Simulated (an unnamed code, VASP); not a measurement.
One calculation of NbAs, two programs

```xyz
4
Lattice="-1.7284 1.7284 5.8865 1.7284 -1.7284 5.8865 1.7284 1.7284 -5.8865" Properties=species:S:1:pos:R:3 pbc="T T T"
Nb    0.0000    0.0000   -0.0100
Nb    0.0000    1.7284    2.9332
As    0.0000    0.0000    4.9075
As    1.7284    0.0000    1.9643
```

Alike in both runs: functional r2SCAN; k mesh 9 × 9 × 9; occupations fermi-dirac, width 0.1 eV; no spin polarisation.

The unnamed code relaxed the structure, and its values are those at the end. VASP's run is a single point on that final structure, the one shown.

|  | VASP | unnamed code |
| --- | --- | --- |
| version | VASP 6.6.1 | unnamed code |
| potentials or method | VASP PAW PBE potentials, release 64 (Nb_sv, As) | PAW plane waves |
| plane-wave cutoff (eV) | 520 | 500 |
| valence electrons in the cell | 36 | 56 |

|  | VASP | unnamed code | unnamed code less VASP |
| --- | --- | --- | --- |
| gap on the k mesh at the Fermi level (eV) | none | none | - |
| pressure (GPa) | 0.0 | 0.0 | +0.01 |

VASP's potentials were made for PBE, not for r2SCAN. A gap of «none» marks a metal or a gap that the smearing closes. VASP's potentials hold 36 valence electrons a cell and the unnamed code's 56, so a difference there can come from the potentials and not from the codes.

Time and hardware:

|  | unnamed code | VASP |
| --- | --- | --- |
| wall time | 85 s | not given |
| run on | 2 threads | 1 core |
| processor | Intel Xeon Platinum 8488C (Sapphire Rapids) | Intel Xeon 8259CL |
| launch command | `dft run input.yaml --threads 2 --pin off --max-ram 5632MiB --backend cpu --events-out ev --progress --plain --runs-dir out` | `mpirun -np 1 vasp_std > vasp.out` |

Each run was timed once on a host shared with other jobs, which can slow it. The unnamed code's time covers its whole relaxation, of 5 steps. The unnamed code was a development build.
